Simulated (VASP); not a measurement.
Wanted: the native input for a VASP 6.6.1 run.

* Task: single point
* Functional: PBE
* Potentials or basis: VASP PAW PBE potentials, release 64 (Sc_sv, Al, N_h)
* Cutoff: 1330 eV
* k mesh: 5 × 5 × 3
* Occupations: gaussian, width 0.15 eV
* Spin: no spin polarisation
* Dipole correction: no
* Further INCAR settings: ALGO = Normal; EDIFF = 1e-06; NBANDS = 20

The structure of ScAlN2 lies in POSCAR:

```
ScAlN2
1.0
    3.1783567808      0.0000000000      0.0000000000
   -1.5891783904      2.7525377144      0.0000000000
    0.0000000000      0.0000000000      5.2470573770
Sc Al N
1 1 2
Direct
    0.0000000000      0.0000000000      0.0559386589
    0.3333333333      0.6666666667      0.5851560160
    0.3333333333      0.6666666667      0.2359408893
    0.6666666667      0.3333333333      0.7329644358
```

The input as run:

INCAR

```
SYSTEM = ScAlN2
  ALGO = Normal
  EDIFF = 1E-6
  ENCUT = 1330
  GGA = PE
  GGA_COMPAT = .False.
  ISIF = 2
  ISMEAR = 0
  LASPH = .True.
  LCHARG = .False.
  LREAL = .False.
  LWAVE = .False.
  NBANDS = 20
  NELM = 120
  PREC = Accurate
  SIGMA = 0.15
```

KPOINTS

```
k-points
0
Gamma
  5 5 3
  0 0 0
```

Potentials or basis: VASP PAW PBE potentials, release 64 (Sc_sv, Al, N_h).

Run with:

```bash
$ cat potpaw_PBE.64/Sc_sv/POTCAR potpaw_PBE.64/Al/POTCAR potpaw_PBE.64/N_h/POTCAR > POTCAR
$ mpirun -np 1 vasp_std > vasp.out
```

Results of the run:

```
Pressure               : 0.4 GPa
Largest force          : 0.133 eV/Å
Band gap on the k mesh : 3.02 eV (least direct gap 3.40 eV)
```

Caveat: the k points lie up to 0.46 Å⁻¹ apart.

Run time: 52 s on 1 thread of Intel(R) Xeon(R) Platinum 8175M CPU @ 2.50GHz (Skylake/Cascade Lake), with other jobs on the host, peak memory 0.33 GiB.
